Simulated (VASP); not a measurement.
# MgS (F-43m) in VASP: single point with PBEsol

Aim: the single point of MgS with PBEsol.

Everything below comes from runs of VASP 6.6.1. Logs are shortened: lines on timing, memory, paths and dates and some standing lists are left out, and cuts for length are marked.

### 1 The cell of the first run

It takes space group F-43m (No. 216, cubic). Conventional cell: a = 5.652 Å, b = 5.652 Å, c = 5.652 Å, α = 90.00°, β = 90.00°, γ = 90.00°. Mg (site symmetry -43m) has 4 S at 2.45 Å within 3.2 Å. S (site symmetry -43m) has 4 Mg at 2.45 Å within 3.2 Å.

### 2 Single point, PBEsol

File INCAR:

```
ALGO     = Normal         # electronic algorithm
EDIFF    = 1E-6           # SCF threshold, eV
ENCUT    = 600            # plane-wave cutoff, eV
GGA      = PS             # functional
GGA_COMPAT= False        
ISIF     = 2              # what is computed and relaxed
ISMEAR   = 0              # smearing method
LASPH    = True           # aspherical terms in the spheres
LCHARG   = False          # write CHGCAR
LREAL    = False          # projectors in reciprocal space
LWAVE    = False          # write WAVECAR
NBANDS   = 16             # bands
NELM     = 120            # most SCF steps
PREC     = Accurate       # precision mode
SIGMA    = 0.1            # smearing width, eV
```

File KPOINTS:

```
k-points
0
Gamma
  4 4 4
```

File POSCAR:

```
MgS
1.0
    3.9962471138      0.0000000000      0.0000000000
    0.0000000000      5.6515469315      0.0000000000
    0.0000000000      0.0000000000      3.9962471779
Mg S
2 2
Direct
    0.0000000000      0.0000000000      0.0000000000
    0.5000000000      0.5000000000      0.4999970000
    0.5000000000      0.2500000000      0.0000000000
    0.0000000000      0.7500000000      0.4999970000
```

Potentials or basis: VASP PAW PBE potentials, release 64 (Mg, S).

Started as:

```console
cat potpaw_PBE.64/Mg/POTCAR potpaw_PBE.64/S/POTCAR > POTCAR
mpirun -np 1 vasp_std > vasp.out
```

OUTCAR:

```text
EDIFF = 1E-6
   ENCUT = 600
   GGA = PS
   ISIF = 2
   ISMEAR = 0
   LASPH = True
   LREAL = False
   NELM = 120
   PREC = Accurate

 ion  position               nearest neighbor table
   1  0.000  0.000  0.000-   4 2.45   3 2.45   3 2.45   4 2.45
   2  0.500  0.500  0.500-   3 2.45   4 2.45   4 2.45   3 2.45
   3  0.500  0.250  0.000-   2 2.45   1 2.45   1 2.45   2 2.45
   4  0.000  0.750  0.500-   1 2.45   2 2.45   2 2.45   1 2.45

  LATTYP: Found a simple tetragonal cell.
 ALAT       =     3.9962471138
 C/A-ratio  =     1.4142135785

  Lattice vectors:

 A1 = (  -3.9962471138,   0.0000000000,   0.0000000000)
 A2 = (   0.0000000000,   0.0000000000,   3.9962471779)
 A3 = (   0.0000000000,   5.6515469315,   0.0000000000)

Analysis of symmetry for initial positions (statically):
=====================================================================
 Subroutine PRICEL returns following result:

  LATTYP: Found a face centered cubic cell.
 ALAT       =     5.6515553992

  Lattice vectors:

 A1 = (  -1.9981235569,   2.8257734658,   1.9981355777)
 A2 = (   0.0000000000,   0.0000000000,   3.9962471779)
 A3 = (   1.9981235569,   2.8257734657,   1.9981116002)

   2 primitive cells build up your supercell.

 Routine SETGRP: Setting up the symmetry group for a
 simple tetragonal supercell.

 Subroutine GETGRP returns: Found  8 space group operations
 (whereof  8 operations were pure point group operations)
 out of a pool of 16 trial point group operations.

The static configuration has the point symmetry D_2d.

Analysis of symmetry for dynamics (positions and initial velocities):
=====================================================================
 Subroutine PRICEL returns following result:

  LATTYP: Found a face centered cubic cell.
 ALAT       =     5.6515553992

  Lattice vectors:

 A1 = (  -1.9981235569,   2.8257734658,   1.9981355777)
 A2 = (   0.0000000000,   0.0000000000,   3.9962471779)
 A3 = (   1.9981235569,   2.8257734657,   1.9981116002)

   2 primitive cells build up your supercell.

 Routine SETGRP: Setting up the symmetry group for a
 simple tetragonal supercell.

[... 92 lines left out ...]
   LNONCOLLINEAR =      F non collinear calculations
   LSORBIT =      F    spin-orbit coupling
   LASPH  =      T    aspherical Exc in radial PAW
   ENCUT  =  600.0 eV  44.10 Ry    6.64 a.u.   7.98 11.29  7.98*2*pi/ulx,y,z
   NELM   =    120;   NELMIN=  2; NELMDL= -5     # of ELM steps
   EDIFF  = 0.1E-05   stopping-criterion for ELM
   LREAL  =      F    real-space projection
   EDIFFG = 0.1E-04   stopping-criterion for IOM
   NSW    =      0    number of steps for IOM
   IBRION =     -1    ionic relax: 0-MD 1-quasi-New 2-CG
   NFREE  =      0    steps in history (QN), initial steepest desc. (CG)
   ISIF   =      2    stress and relaxation
   ISYM   =      2    0-nonsym 1-usesym 2-fastsym
   POTIM  = 0.5000    time-step for ionic-motion
   TEBEG  =    0.0;   TEEND  =   0.0 temperature during run
   PSTRESS=    0.0 pullay stress
   NELECT =      16.0000    total number of electrons
   NUPDOWN=      -1.0000    fix difference up-down
   EMIN   =  10.00;   EMAX   =-10.00  energy-range for DOS
   EFERMI =   0.00;   METHOD = LEGACY
   ISMEAR =     0;   SIGMA  =   0.10  broadening in eV -4-tet -1-fermi 0-gaus
   EFERMI_NEDOS =   21; number of points for ismear=-14 and -15
   IALGO  =     38    algorithm
   IMIX   =      4    mixing-type and parameters
     AMIX     =   0.40;   BMIX     =  1.00
     AMIX_MAG =   1.60;   BMIX_MAG =  1.00
  volume/ion in A,a.u.               =      22.56       152.27
  Fermi-wavevector in a.u.,A,eV,Ry     =   0.919653  1.737893 11.507294  0.845762
  Thomas-Fermi vector in A             =   2.044871
   LORBIT       =      0    0 simple, 1 ext, 2 COOP (PROOUT), +10 PAW based schemes
   GGA     = PS    functional components
   LHFCALC =     F    Hartree Fock is set to
   AEXX    =    0.0000 exact exchange contribution
   IVDW    =     0    specifies the selected vdW correction
   LEPSILON=     F    determine dielectric tensor
   LRPA    =     F    only Hartree local field effects (RPA)
 non-spin polarized calculation
 Gauss-broadening in eV      SIGMA  =   0.10
  energy-cutoff  :      600.00
  volume of cell :       90.26
 maximum number of plane-waves:      3080
 NGX is ok and might be reduce to    32

 number of electron      16.0000001 magnetization

 Free energy of the ion-electron system (eV)
  ---------------------------------------------------
  ext. energy  EPLUGINS =         0.00000000
  ---------------------------------------------------
  free energy    TOTEN  =       -17.82543023 eV

  energy without entropy =      -17.82543023  energy(sigma->0) =      -17.82543023

 E-fermi :   1.4989     XC(G=0):  -8.5963

 val. band max:        1.0397527391   @ k =   0.0000   0.0000   0.0000
 cond. band min:       4.3604814871   @ k =   0.0000   0.0000   0.0000
 fundamental gap:      3.3207287480
 Fermi energy:         1.4989378757

 k-point     1 :       0.0000    0.0000    0.0000
  band No.  band energies     occupation
      1     -10.2475      2.00000
      2      -9.3188      2.00000
      3      -1.8296      2.00000
      4      -0.0163      2.00000
      5      -0.0163      2.00000
      6       1.0391      2.00000
[... 319 lines left out ...]
      3      -1.2933      2.00000
      4      -1.2933      2.00000
      5      -0.8474      2.00000
      6      -0.8474      2.00000
[... 8 lines left out ...]
     15       9.4783      0.00000
     16       9.4783      0.00000

------------------------ aborting loop because EDIFF is reached ----------------------------------------

  FORCE on cell =-STRESS in cart. coord.  units (eV):
  Direction    XX          YY          ZZ          XY          YZ          ZX
  --------------------------------------------------------------------------------------
  -------------------------------------------------------------------------------------
  Total        0.0120170     -0.0709528      0.0120170      0.0000000     -0.0000000      0.0000000
  in kB        0.2133214     -1.2595286      0.2133214      0.0000000     -0.0000000      0.0000000
  external PRESSURE =      -0.2776286 kB  Pullay stress =       0.0000000 kB

 VOLUME and BASIS-vectors are now :
 -----------------------------------------------------------------------------
  energy-cutoff  :      600.00
  volume of cell :       90.26
      direct lattice vectors                 reciprocal lattice vectors
     3.996247114  0.000000000  0.000000000     0.250234776  0.000000000  0.000000000
     0.000000000  5.651546932  0.000000000     0.000000000  0.176942705  0.000000000
     0.000000000  0.000000000  3.996247178     0.000000000  0.000000000  0.250234772

 POSITION                                       TOTAL-FORCE (eV/Angst)
 -----------------------------------------------------------------------------------
      0.00000      0.00000      0.00000        -0.000000      0.000000     -0.000000
      1.99812      2.82577      1.99811        -0.000000      0.000000     -0.000000
      1.99812      1.41289      0.00000         0.000000     -0.000000      0.000000
      0.00000      4.23866      1.99811        -0.000000     -0.000000     -0.000000
 -----------------------------------------------------------------------------------
    total drift:                                0.000000      0.000001      0.006770

  FREE ENERGIE OF THE ION-ELECTRON SYSTEM (eV)
  ---------------------------------------------------
  free  energy   TOTEN  =       -17.8254302339 eV

  energy  without entropy=      -17.8254302339  energy(sigma->0) =      -17.82543023
```

OSZICAR:

```text
N       E                     dE             d eps       ncg     rms          rms(c)
DAV:   1     0.639229698581E+02    0.63923E+02   -0.66324E+03   584   0.905E+02
DAV:   2    -0.126691735808E+02   -0.76592E+02   -0.69348E+02   840   0.141E+02
DAV:   3    -0.187236451546E+02   -0.60545E+01   -0.60298E+01   760   0.421E+01
DAV:   4    -0.187962968762E+02   -0.72652E-01   -0.72643E-01   712   0.573E+00
DAV:   5    -0.187975942476E+02   -0.12974E-02   -0.12973E-02   792   0.764E-01    0.529E+00
DAV:   6    -0.179016922248E+02    0.89590E+00   -0.13229E+00   592   0.529E+00    0.386E+00
DAV:   7    -0.178225102235E+02    0.79182E-01   -0.32686E-01   648   0.266E+00    0.278E+00
DAV:   8    -0.178275060171E+02   -0.49958E-02   -0.28743E-02   600   0.109E+00    0.166E+00
DAV:   9    -0.178252353014E+02    0.22707E-02   -0.37782E-03   672   0.390E-01    0.406E-01
DAV:  10    -0.178254140312E+02   -0.17873E-03   -0.95432E-04   720   0.141E-01    0.290E-02
DAV:  11    -0.178254309970E+02   -0.16966E-04   -0.38030E-05   632   0.340E-02    0.673E-02
DAV:  12    -0.178254299430E+02    0.10540E-05   -0.61009E-06   736   0.125E-02    0.718E-03
DAV:  13    -0.178254302339E+02   -0.29097E-06   -0.25567E-07   488   0.290E-03
   1 F= -.17825430E+02 E0= -.17825430E+02  d E =-.182051E-11
```

Run time: 31 s. Hardware: 1 thread of Intel Xeon (Emerald Rapids), shared host; peak memory 0.22 GiB.

Results:

* Free energy: -17.8254 eV
* Pressure: 0.0 GPa
* Band gap on the k mesh: 3.32 eV

Caveat: the PAW data sets were made with another functional, which shifts forces and pressure a little. A k mesh can miss the band edges.
